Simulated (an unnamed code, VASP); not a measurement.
# Sb in VASP and in the unnamed code

```
CELL_PARAMETERS angstrom
3.31847 0.00000 0.00000
-1.65923 2.87388 0.00000
0.00000 0.00000 5.40995
ATOMIC_POSITIONS crystal
Sb 0.33333 0.66667 0.25000
Sb 0.66667 0.33333 0.75000
```

Change from the starting cell: strain -0.015 along x and y, +0.015 along z, atoms carried along.

Alike in both runs: task single point; functional PBE; dispersion D3(BJ); k mesh 18 × 18 × 10; occupations gaussian, width 0.15 eV; no spin polarisation.

|  | VASP | unnamed code |
| --- | --- | --- |
| version | VASP 6.6.1 | unnamed code |
| potentials or method | VASP PAW PBE potentials, release 64 (Sb) | scalar-relativistic, plane waves, PAW |
| plane-wave cutoff (eV) | 520 | 420 |
| valence electrons in the cell | 10 | 30 |

|  | VASP | unnamed code | unnamed code less VASP |
| --- | --- | --- | --- |
| gap on the k mesh at the Fermi level (eV) | none | none | - |
| pressure (GPa) | 0.7 | 0.8 | +0.14 |
| traceless stress, the component that is largest in VASP (GPa) | 0.62 | 0.62 | +0.006 |

A gap of «none» marks a metal or a gap that the smearing closes. VASP's potentials hold 10 valence electrons a cell and the unnamed code's 30, so a difference there can come from the potentials and not from the codes.

Spin-orbit coupling is off throughout.
